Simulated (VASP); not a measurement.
# Fe (P6_3/mmc) in VASP: further runs, part 2 of 2

VASP 6.6.1. The steps go on from the part before.

## Step 4: Single point, PBE (zz strain of +3 %)

Input file INCAR:

```
PREC     = Accurate       # precision mode
ENCUT    = 600            # plane-wave cutoff, eV
EDIFF    = 1E-6           # SCF threshold, eV
ISMEAR   = -1             # smearing method
SIGMA    = 0.08           # smearing width, eV
LREAL    = F              # projectors in reciprocal space
LASPH    = T              # aspherical terms in the spheres
NELM     = 120            # most SCF steps
ALGO     = Normal         # electronic algorithm
ISIF     = 2              # what is computed and relaxed
LWAVE    = F              # write WAVECAR
LCHARG   = T              # write CHGCAR
GGA      = PE             # functional
LELF     = T              # ELF
LVHAR    = T            
NBANDS   = 15             # bands
GGA_COMPAT= F
```

Input file KPOINTS:

```
regular mesh
0
Gamma
  17 17 10
```

Input file POSCAR:

```
Fe
1.0
    2.4341575853      0.0000000000      0.0000000000
   -1.2170787927      2.1080423057      0.0000000000
    0.0000000000      0.0000000000      3.9571925041
Fe
2
Direct
    0.3333333333      0.6666666667      0.2500000000
    0.6666666667      0.3333333333      0.7500000000
```

Potentials or basis: VASP PAW PBE potentials, release 64 (Fe).

Command:

```
cat potpaw_PBE.64/Fe/POTCAR > POTCAR
mpirun -np 1 vasp_std > vasp.out
```

OUTCAR:

```text
PREC = Accurate
   ENCUT = 600
   EDIFF = 1E-6
   ISMEAR = -1
   LREAL = F
   LASPH = T
   NELM = 120
   ISIF = 2
   GGA = PE

 ion  position               nearest neighbor table
   1  0.333  0.667  0.250-   2 2.43   2 2.43   2 2.43   2 2.43   2 2.43   2 2.43
   2  0.667  0.333  0.750-   1 2.43   1 2.43   1 2.43   1 2.43   1 2.43   1 2.43

  LATTYP: Found a hexagonal cell.
 ALAT       =     2.4341575853
 C/A-ratio  =     1.6256928179

  Lattice vectors:

 A1 = (   2.4341575853,   0.0000000000,   0.0000000000)
 A2 = (  -1.2170787927,   2.1080423057,   0.0000000000)
 A3 = (   0.0000000000,   0.0000000000,   3.9571925041)

Analysis of symmetry for initial positions (statically):
=====================================================================
 Subroutine PRICEL returns:
 Original cell was already a primitive cell.

 Routine SETGRP: Setting up the symmetry group for a
 hexagonal supercell.

 Subroutine GETGRP returns: Found 24 space group operations
 (whereof 12 operations were pure point group operations)
 out of a pool of 24 trial point group operations.

The static configuration has the point symmetry D_3d.
[... 178 lines left out ...]
      7       5.7342      2.00000
      8       6.2358      1.99973
      9       6.2358      1.99973
     10       7.1394      0.16676
     11       7.6608      0.00027
     12       7.6608      0.00027
     13      15.3562      0.00000
     14      29.2522      0.00000
[... 401 lines left out ...]
      2       3.3675      2.00000
      3       3.5668      2.00000
      4       3.8238      2.00000
      5       5.1098      2.00000
      6       5.3466      2.00000
      7       5.8671      2.00000
      8       6.3531      1.99882
      9       7.1233      0.20018
     10       7.6389      0.00035
     11       7.8063      0.00004
     12      14.0825      0.00000
     13      15.8811      0.00000
     14      20.7123      0.00000
     15      21.4619      0.00000

 [... further k-points ...]

------------------------ aborting loop because EDIFF is reached ----------------------------------------

  FORCE on cell =-STRESS in cart. coord.  units (eV):
  Direction    XX          YY          ZZ          XY          YZ          ZX
  --------------------------------------------------------------------------------------
  -------------------------------------------------------------------------------------
  Total        0.6325293      0.6325293     -0.9313864     -0.0000000     -0.0000000      0.0000000
  in kB       49.9086726     49.9086726    -73.4894981     -0.0000000     -0.0000000      0.0000000
  external PRESSURE =       8.7759490 kB  Pullay stress =       0.0000000 kB

 VOLUME and BASIS-vectors are now :
 -----------------------------------------------------------------------------
  energy-cutoff  :      600.00
  volume of cell :       20.31
      direct lattice vectors                 reciprocal lattice vectors
     2.434157585  0.000000000  0.000000000     0.410819746  0.237186891  0.000000000
    -1.217078793  2.108042306  0.000000000     0.000000000  0.474373781  0.000000000
     0.000000000  0.000000000  3.957192504     0.000000000  0.000000000  0.252704411

 POSITION                                       TOTAL-FORCE (eV/Angst)
 -----------------------------------------------------------------------------------
     -0.00000      1.40536      0.98930         0.000000      0.000000      0.000000
      1.21708      0.70268      2.96789        -0.000000      0.000000      0.000000
 -----------------------------------------------------------------------------------
    total drift:                               -0.000000      0.000000     -0.000000

  FREE ENERGIE OF THE ION-ELECTRON SYSTEM (eV)
  ---------------------------------------------------
  free  energy   TOTEN  =       -16.3185462038 eV

  energy  without entropy=      -16.2614197558  energy(sigma->0) =      -16.28998298
```

OSZICAR:

```text
N       E                     dE             d eps       ncg     rms          rms(c)
DAV:   1     0.808016668465E+02    0.80802E+02   -0.79757E+03  6107   0.160E+03
DAV:   2    -0.173357560667E+02   -0.98137E+02   -0.87852E+02  5947   0.253E+02
DAV:   3    -0.194903114270E+02   -0.21546E+01   -0.20632E+01  7004   0.545E+01
DAV:   4    -0.195036973609E+02   -0.13386E-01   -0.13383E-01  7312   0.364E+00
DAV:   5    -0.195038660095E+02   -0.16865E-03   -0.16865E-03  7207   0.401E-01    0.174E+01
DAV:   6    -0.165481385487E+02    0.29557E+01   -0.12522E+01  6584   0.762E+01    0.263E+00
DAV:   7    -0.163567631389E+02    0.19138E+00   -0.88357E-01  7102   0.189E+01    0.102E+00
DAV:   8    -0.163302201396E+02    0.26543E-01   -0.57212E-03  9115   0.120E+00    0.494E-01
DAV:   9    -0.163185908898E+02    0.11629E-01   -0.19758E-03  9090   0.558E-01    0.800E-02
DAV:  10    -0.163185596329E+02    0.31257E-04   -0.20186E-04  7818   0.268E-01    0.366E-02
DAV:  11    -0.163185447353E+02    0.14898E-04   -0.14514E-05  7701   0.860E-02    0.410E-03
DAV:  12    -0.163185458723E+02   -0.11370E-05   -0.72803E-07  4624   0.106E-02    0.210E-03
DAV:  13    -0.163185462038E+02   -0.33155E-06   -0.59267E-08  3418   0.301E-03
   1 F= -.16318546E+02 E0= -.16289983E+02  d E =-.571264E-01
```

Run time: 32 s. Hardware: 1 thread of AMD EPYC 9R45 (Zen 5), shared host; peak memory 0.15 GiB.

Results:

| Item | Value |
| --- | --- |
| Free energy | -16.3185 eV |
| Pressure | 0.9 GPa |
| Band gap on the k mesh | zero (bands 8 and 9 overlap by 1.85 eV) |

Stress tensor (GPa, compression positive):
```
 4.99  0.00  0.00
 0.00  4.99  0.00
 0.00  0.00 -7.35
```

Caveat: the cell differs from its parent crystal (zz strain of +3 %); the run has no spin polarisation. Spin polarisation is off, so any magnetic state and its effect on volume and gap are missing.

## Step 5: Single point, PBE (equal xx and yy strain of +2 %)

Input file INCAR:

```
SYSTEM = Fe
  PREC = Accurate
  ENCUT = 600
  EDIFF = 1E-6
  ISMEAR = -1
  SIGMA = 0.08
  LREAL = .False.
  LASPH = .True.
  NELM = 120
  ALGO = Normal
  ISIF = 2
  LWAVE = .False.
  LCHARG = .False.
  GGA = PE
  NBANDS = 15
  GGA_COMPAT = .False.
```

Input file KPOINTS:

```
regular mesh
0
Gamma
  17 17 10
  0 0 0
```

Input file POSCAR:

```
Fe
1.0
    2.4828407370      0.0000000000      0.0000000000
   -1.2414203685      2.1502031518      0.0000000000
    0.0000000000      0.0000000000      3.8419344700
Fe
2
Direct
    0.3333333333      0.6666666667      0.2500000000
    0.6666666667      0.3333333333      0.7500000000
```

Command:

```
cat potpaw_PBE.64/Fe/POTCAR > POTCAR
mpirun -np 1 vasp_std > vasp.out
```

Run time: 30 s. Hardware: 1 thread of AMD EPYC 9R45 (Zen 5), shared host; peak memory 0.15 GiB.

Results (log left out):

| Property | Result |
| --- | --- |
| Free energy | -16.3242 eV |
| Pressure | -1.8 GPa |
| Band gap on the k mesh | zero (bands 8 and 9 overlap by 1.75 eV) |

Stress tensor (GPa, compression positive):
```
-4.75  0.00  0.00
 0.00 -4.75  0.00
 0.00  0.00  4.23
```

Levels at points of the mesh, in eV from the Fermi level:
```
           k point  band 4  band 5  band 6  band 7  band 8  band 9  band 10  band 11  band 12  band 13
(0.00, 0.00, 0.00)   -1.65   -1.37   -1.16   -1.16   -0.94   -0.94     0.70     0.70     0.82     9.02
(0.00, 0.00, 0.50)   -1.96   -1.81   -1.81   -1.81   -1.81    0.33     0.33     0.33     0.33    17.61
```

Caveat: the cell differs from its parent crystal (equal xx and yy strain of +2 %); the run has no spin polarisation. Spin polarisation is off, so any magnetic state and its effect on volume and gap are missing.

## Step 6: Single point, LDA (9.46 Å³/atom)

This run uses another cell than the first one, of 9.46 Å³/atom.

Input file INCAR:

```
PREC     = Accurate       # precision mode
ENCUT    = 520            # plane-wave cutoff, eV
EDIFF    = 1E-6           # SCF threshold, eV
ISMEAR   = -1             # smearing method
SIGMA    = 0.08           # smearing width, eV
LREAL    = F              # projectors in reciprocal space
LASPH    = T              # aspherical terms in the spheres
NELM     = 100            # most SCF steps
ALGO     = Normal         # electronic algorithm
ISIF     = 2              # what is computed and relaxed
LWAVE    = F              # write WAVECAR
LCHARG   = F              # write CHGCAR
GGA      = CA             # functional
NBANDS   = 15             # bands
```

Input file KPOINTS:

```
Automatic mesh
0
Gamma
  17 17 10
```

Input file POSCAR:

```
Fe
1.0
    2.4012595311      0.0000000000      0.0000000000
   -1.2006297656      2.0795517550      0.0000000000
    0.0000000000      0.0000000000      3.7900100715
Fe
2
Direct
    0.3333333333      0.6666666667      0.2500000000
    0.6666666667      0.3333333333      0.7500000000
```

Potentials or basis: VASP PAW LDA potentials, release 64 (Fe).

Command:

```
cat potpaw_LDA.64/Fe/POTCAR > POTCAR
mpirun -np 1 vasp_std > vasp.out
```

OUTCAR:

```text
PREC = Accurate
   ENCUT = 520
   EDIFF = 1E-6
   ISMEAR = -1
   LREAL = F
   LASPH = T
   NELM = 100
   ISIF = 2
   GGA = CA

 ion  position               nearest neighbor table
   1  0.333  0.667  0.250-   2 2.35   2 2.35   2 2.35   2 2.35   2 2.35   2 2.35
   2  0.667  0.333  0.750-   1 2.35   1 2.35   1 2.35   1 2.35   1 2.35   1 2.35

  LATTYP: Found a hexagonal cell.
 ALAT       =     2.4012595311
 C/A-ratio  =     1.5783425417

  Lattice vectors:

 A1 = (   2.4012595311,   0.0000000000,   0.0000000000)
 A2 = (  -1.2006297656,   2.0795517550,   0.0000000000)
 A3 = (   0.0000000000,   0.0000000000,   3.7900100715)

Analysis of symmetry for initial positions (statically):
=====================================================================
 Subroutine PRICEL returns:
 Original cell was already a primitive cell.

 Routine SETGRP: Setting up the symmetry group for a
 hexagonal supercell.

 Subroutine GETGRP returns: Found 24 space group operations
 (whereof 12 operations were pure point group operations)
 out of a pool of 24 trial point group operations.

The static configuration has the point symmetry D_3d.
 The point group associated with its full space group is D_6h.

Analysis of symmetry for dynamics (positions and initial velocities):
=====================================================================
 Subroutine PRICEL returns:
 Original cell was already a primitive cell.

 Routine SETGRP: Setting up the symmetry group for a
 hexagonal supercell.

 Subroutine GETGRP returns: Found 24 space group operations
 (whereof 12 operations were pure point group operations)
 out of a pool of 24 trial point group operations.

The dynamic configuration has the point symmetry D_3d.
 The point group associated with its full space group is D_6h.

 Subroutine INISYM returns: Found 24 space group operations
 (whereof 12 operations are pure point group operations),
 and found     1 'primitive' translations

----------------------------------------------------------------------------------------

                                     Primitive cell

  volume of cell :      18.9256

  direct lattice vectors                    reciprocal lattice vectors
     2.401259531  0.000000000  0.000000000     0.416448113  0.240436430  0.000000000
    -1.200629766  2.079551755  0.000000000     0.000000000  0.480872860  0.000000000
     0.000000000  0.000000000  3.790010071     0.000000000  0.000000000  0.263851542

  length of vectors
     2.401259531  2.401259531  3.790010071     0.480872860  0.480872860  0.263851542

  position of ions in fractional coordinates (direct lattice)
     0.333333333  0.666666667  0.250000000
     0.666666667  0.333333333  0.750000000

  ion indices of the primitive-cell ions
   primitive index   ion index
                 1           1
                 2           2

----------------------------------------------------------------------------------------

 KPOINTS: Automatic mesh

Automatic generation of k-mesh.
 Grid dimensions read from file:
 generate k-points for:   17   17   10

 Generating k-lattice:

[... 41 lines left out ...]
  0.176471  0.176471  0.000000      6.000000
 [... further k-points ...]
   k-points           NKPTS =    198   k-points in BZ     NKDIM =    198   number of bands    NBANDS=     15
   number of dos      NEDOS =    301   number of ions     NIONS =      2
   total plane-waves  NPLWV =   9072
   dimension x,y,z NGX =    18 NGY =   18 NGZ =   28
   dimension x,y,z NGXF=    36 NGYF=   36 NGZF=   56
   ions per type =               2
   NGX,Y,Z   is equivalent  to a cutoff of  12.46, 12.46, 12.28 a.u.
   NGXF,Y,Z  is equivalent  to a cutoff of  24.92, 24.92, 24.56 a.u.
 SYSTEM =  unknown system
   PREC   = accura    normal or accurate (medium, high low for compatibility)
   ISTART =      0    job   : 0-new  1-cont  2-samecut
   ICHARG =      2    charge: 1-file 2-atom 10-const
   ISPIN  =      1    spin polarized calculation?
   LNONCOLLINEAR =      F non collinear calculations
   LSORBIT =      F    spin-orbit coupling
   LASPH  =      T    aspherical Exc in radial PAW
   ENCUT  =  520.0 eV  38.22 Ry    6.18 a.u.   4.46  4.46  7.05*2*pi/ulx,y,z
   NELM   =    100;   NELMIN=  2; NELMDL= -5     # of ELM steps
   EDIFF  = 0.1E-05   stopping-criterion for ELM
   LREAL  =      F    real-space projection
   EDIFFG = 0.1E-04   stopping-criterion for IOM
   NSW    =      0    number of steps for IOM
   IBRION =     -1    ionic relax: 0-MD 1-quasi-New 2-CG
   NFREE  =      0    steps in history (QN), initial steepest desc. (CG)
   ISIF   =      2    stress and relaxation
   ISYM   =      2    0-nonsym 1-usesym 2-fastsym
   POTIM  = 0.5000    time-step for ionic-motion
   TEBEG  =    0.0;   TEEND  =   0.0 temperature during run
   PSTRESS=    0.0 pullay stress
   NELECT =      16.0000    total number of electrons
   NUPDOWN=      -1.0000    fix difference up-down
   EMIN   =  10.00;   EMAX   =-10.00  energy-range for DOS
   EFERMI =   0.00;   METHOD = LEGACY
   ISMEAR =    -1;   SIGMA  =   0.08  broadening in eV -4-tet -1-fermi 0-gaus
   EFERMI_NEDOS =   21; number of points for ismear=-14 and -15
   IALGO  =     38    algorithm
   IMIX   =      4    mixing-type and parameters
     AMIX     =   0.40;   BMIX     =  1.00
     AMIX_MAG =   1.60;   BMIX_MAG =  1.00
  volume/ion in A,a.u.               =       9.46        63.86
  Fermi-wavevector in a.u.,A,eV,Ry     =   1.547979  2.925256 32.602815  2.396239
  Thomas-Fermi vector in A             =   2.652995
   LORBIT       =      0    0 simple, 1 ext, 2 COOP (PROOUT), +10 PAW based schemes
   GGA     = CA    functional components
   LHFCALC =     F    Hartree Fock is set to
   AEXX    =    0.0000 exact exchange contribution
   IVDW    =     0    specifies the selected vdW correction
   LEPSILON=     F    determine dielectric tensor
   LRPA    =     F    only Hartree local field effects (RPA)
 non-spin polarized calculation
  energy-cutoff  :      520.00
  volume of cell :       18.93
 maximum number of plane-waves:       537
 NGX is ok and might be reduce to    18
   NGX =  9   NGY =  9   NGZ = 15

 number of electron      15.9999996 magnetization

 Free energy of the ion-electron system (eV)
  ---------------------------------------------------
  ext. energy  EPLUGINS =         0.00000000
  ---------------------------------------------------
  free energy    TOTEN  =       -18.84589962 eV

  energy without entropy =      -18.79559538  energy(sigma->0) =      -18.82074750

 E-fermi :   7.6559     XC(G=0): -14.5082

 val. band max:        7.6536058674   @ k =   0.2941   0.0000   0.0000
 cond. band min:       7.6601034547   @ k =   0.1765   0.1176   0.2000
 fundamental gap:      0.0064975873
 Fermi energy:         7.6559238923

 k-point     1 :       0.0000    0.0000    0.0000
  band No.  band energies     occupation
      1      -1.6397      2.00000
      2       2.2440      2.00000
      3       5.7906      2.00000
      4       5.7906      2.00000
      5       5.9471      2.00000
      6       6.3191      2.00000
      7       6.3191      2.00000
      8       6.6967      1.99999
      9       6.6967      1.99999
     10       8.3194      0.00050
     11       8.4516      0.00010
     12       8.4516      0.00010
     13      17.2487      0.00000
     14      30.2180      0.00000
[... 401 lines left out ...]
      2       3.6179      2.00000
      3       3.9770      2.00000
      4       4.1452      2.00000
      5       5.5336      2.00000
      6       5.9763      2.00000
      7       6.4199      2.00000
      8       7.1252      1.99737
      9       7.7708      0.38428
     10       8.3684      0.00027
     11       8.6952      0.00000
     12      15.5654      0.00000
     13      17.6131      0.00000
     14      21.8572      0.00000
     15      22.7005      0.00000

 [... further k-points ...]

------------------------ aborting loop because EDIFF is reached ----------------------------------------

  FORCE on cell =-STRESS in cart. coord.  units (eV):
  Direction    XX          YY          ZZ          XY          YZ          ZX
  --------------------------------------------------------------------------------------
  -------------------------------------------------------------------------------------
  Total        0.3296910      0.3296910      0.4150993     -0.0000000     -0.0000000      0.0000000
  in kB       27.9105530     27.9105530     35.1409402     -0.0000000     -0.0000000      0.0000000
  external PRESSURE =      30.3206821 kB  Pullay stress =       0.0000000 kB

 VOLUME and BASIS-vectors are now :
 -----------------------------------------------------------------------------
  energy-cutoff  :      520.00
  volume of cell :       18.93
      direct lattice vectors                 reciprocal lattice vectors
     2.401259531  0.000000000  0.000000000     0.416448113  0.240436430  0.000000000
    -1.200629766  2.079551755  0.000000000     0.000000000  0.480872860  0.000000000
     0.000000000  0.000000000  3.790010071     0.000000000  0.000000000  0.263851542

 POSITION                                       TOTAL-FORCE (eV/Angst)
 -----------------------------------------------------------------------------------
     -0.00000      1.38637      0.94750        -0.000000     -0.000000      0.000000
      1.20063      0.69318      2.84251         0.000000      0.000000      0.000000
 -----------------------------------------------------------------------------------
    total drift:                                0.000000      0.000000     -0.000000

  FREE ENERGIE OF THE ION-ELECTRON SYSTEM (eV)
  ---------------------------------------------------
  free  energy   TOTEN  =       -18.8458996225 eV

  energy  without entropy=      -18.7955953770  energy(sigma->0) =      -18.82074750
```

Run time: 71 s. Hardware: 1 thread of AMD EPYC 7R13, shared host; peak memory 0.13 GiB.

Results:

- Free energy: -18.8459 eV
- Pressure: 3.0 GPa
- Band gap on the k mesh: zero (bands 8 and 9 overlap by 2.05 eV)

Caveat: the cell stands under pressure; the run has no spin polarisation.

## Step 7: Overview

| level | potentials or basis | cell | cutoff (eV) | gap on the mesh (eV) | pressure (GPa) |
| --- | --- | --- | --- | --- | --- |
| PBE | VASP PAW PBE potentials, release 64 (Fe) | a = 2.434, b = 2.434, c = 3.880 Å, angles 90.0, 90.0, 120.0°, 2 atoms | 600 | none | 6.8 |
| PBE | VASP PAW PBE potentials, release 64 (Fe) | a = 2.434, b = 2.434, c = 3.919 Å, angles 90.0, 90.0, 120.0°, 2 atoms | 600 | none | 3.7 |
| PBE | VASP PAW PBE potentials, release 64 (Fe) | a = 2.434, b = 2.434, c = 3.957 Å, angles 90.0, 90.0, 120.0°, 2 atoms | 600 | none | 0.9 |
| PBE | VASP PAW PBE potentials, release 64 (Fe) | a = 2.483, b = 2.483, c = 3.842 Å, angles 90.0, 90.0, 120.0°, 2 atoms | 600 | none | -1.8 |
| LDA | VASP PAW LDA potentials, release 64 (Fe) | a = 2.401, b = 2.401, c = 3.790 Å, angles 90.0, 90.0, 120.0°, 2 atoms | 520 | none | 3.0 |

Alike in all rows: task single point; no spin polarisation; k mesh 17 × 17 × 10; smearing fermi-dirac 0.08 eV.

Caveats: the run has no spin polarisation; the cell stands under pressure (at least some runs).

Absolute energies hang on the potentials; compare differences alone.
